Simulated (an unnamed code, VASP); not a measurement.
## Cl: VASP beside the unnamed code

Contents of INCAR:

```
  PREC = Accurate
  ENCUT = 520
  EDIFF = 1E-6
  ISMEAR = 1
  SIGMA = 0.001
  LREAL = False
  LASPH = True
  NELM = 80
  ALGO = Normal
  ISIF = 2
  LWAVE = False
  LCHARG = True
  GGA = PE
  LELF = True
  LVHAR = True
  NBANDS = 14
```

The input KPOINTS:

```
Automatic mesh
0
Gamma
  14 14 14
```

File POSCAR:

```
Cl
1.0
    0.0000000000      3.2086565229      3.2086565229
    3.2086565229      0.0000000000      3.2086565229
    3.2086565229      3.2086565229      0.0000000000
Cl
2
Direct
    0.0000000000      0.0000000000      0.0000000000
    0.2500000000      0.2500000000      0.2500000000
```

Input for the unnamed code:

```yaml
crystal:
  lattice:
    - [0.0, 3.2086565229, 3.2086565229]
    - [3.2086565229, 0.0, 3.2086565229]
    - [3.2086565229, 3.2086565229, 0.0]
  atoms:
    - { symbol: Cl, position: [0.0, 0.0, 0.0] }
    - { symbol: Cl, position: [0.25, 0.25, 0.25] }
kpoints:
  mp_grid: { grid: [14, 14, 14] }
scf:
  occupations: { method: methfessel_paxton, width: 0.001 }
hamiltonian:
  xc: pbe
  pseudopotentials: { kind: all_electron, lapw: { basis_error: 0.001 } }
output:
  forces: true
  stress: true
  eigenvalues: true
basis:
  xc_grid: 2
```

Alike in both runs: task single point; functional PBE; k mesh 14 × 14 × 14; occupations methfessel-paxton of order 1, width 0.001 eV; no spin polarisation.

|  | VASP | unnamed code |
| --- | --- | --- |
| version | VASP 6.6.1 | unnamed code |
| potentials or method | VASP PAW PBE potentials, release 64 (Cl), cutoff 520 eV | all-electron LAPW, scalar-relativistic |

```csv
,VASP,unnamed code,unnamed code less VASP
gap on the k mesh at the Fermi level (eV),none,none,-
pressure (GPa),0.2,0.3,+0.06
```

A gap of «none» marks a metal or a gap that the smearing closes. The unnamed code ran all-electron here, and VASP with PAW potentials.

Run times:

|  | VASP | unnamed code |
| --- | --- | --- |
| wall time | not given | 16 s |
| run on | 1 core | 1 thread |
| processor | Intel Xeon Platinum 8259CL (Skylake/Cascade Lake) | Intel Xeon Platinum 8259CL (Skylake/Cascade Lake) |
| launch command | `mpirun -np 1 vasp_std > vasp.out` | `dft run input.yaml --threads 1 --pin off --max-ram 2048MiB --backend cpu --events-out ev --progress --plain --runs-dir out` |

Each time is that of a single run on a host shared with other jobs, which can slow it. A run may also have computed things that aren't shown. The unnamed code was a development build.
